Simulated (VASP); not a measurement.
**AlCl: single point with PBE0**

The system is AlCl.

```
Al Cl
1.0
     0.00000    3.06495    3.06495
     3.06495    0.00000    3.06495
     3.06495    3.06495    0.00000
Al Cl
1 1
Direct
  0.50000 0.50000 0.50000
  0.00000 0.00000 0.00000
```

```json
{
 "Program": "VASP 6.6.1",
 "Task": "single point",
 "Functional": "PBE0",
 "Potentials or basis": "VASP PAW PBE potentials, release 64 (Al, Cl)",
 "Cutoff": "400 eV",
 "k mesh": "4 × 4 × 4",
 "Occupations": "fermi-dirac, width 0.05 eV",
 "Spin": "no spin polarisation",
 "Dipole correction": "no",
 "Grid for exact exchange (PRECFOCK)": "Normal",
 "Further INCAR settings": "ALGO = Normal; EDIFF = 1e-06; NBANDS = 12",
 "Share of exact exchange": "0.25"
}
```

```yaml
Pressure: -0.1 GPa
Band_gap_on_the_k_mesh: 2.05 eV
```

Levels at points of the mesh, in eV from the valence-band top:
```csv
k point,band 1,band 2,band 3,band 4,band 5,band 6,band 7,band 8,band 9,band 10
"(0.00, 0.00, 0.00)",-17.45,-4.07,-4.07,-4.07,-4.06,6.70,6.70,6.70,7.83,7.83
"(0.50, 0.00, 0.00)",-17.22,-6.76,-4.17,-4.17,0.00,2.05,4.36,4.36,8.97,11.79
"(0.50, 0.50, 0.00)",-17.16,-5.70,-4.69,-4.69,-3.25,5.23,5.28,6.29,6.29,11.16
```

Run time: 74 s on 1 thread of Intel Xeon 8481C, on a shared host, peak memory 0.16 GiB.

Caveat: the k points lie up to 0.44 Å⁻¹ apart; the PAW data sets were made with another functional, which shifts forces and pressure a little. A k mesh can miss the band edges.
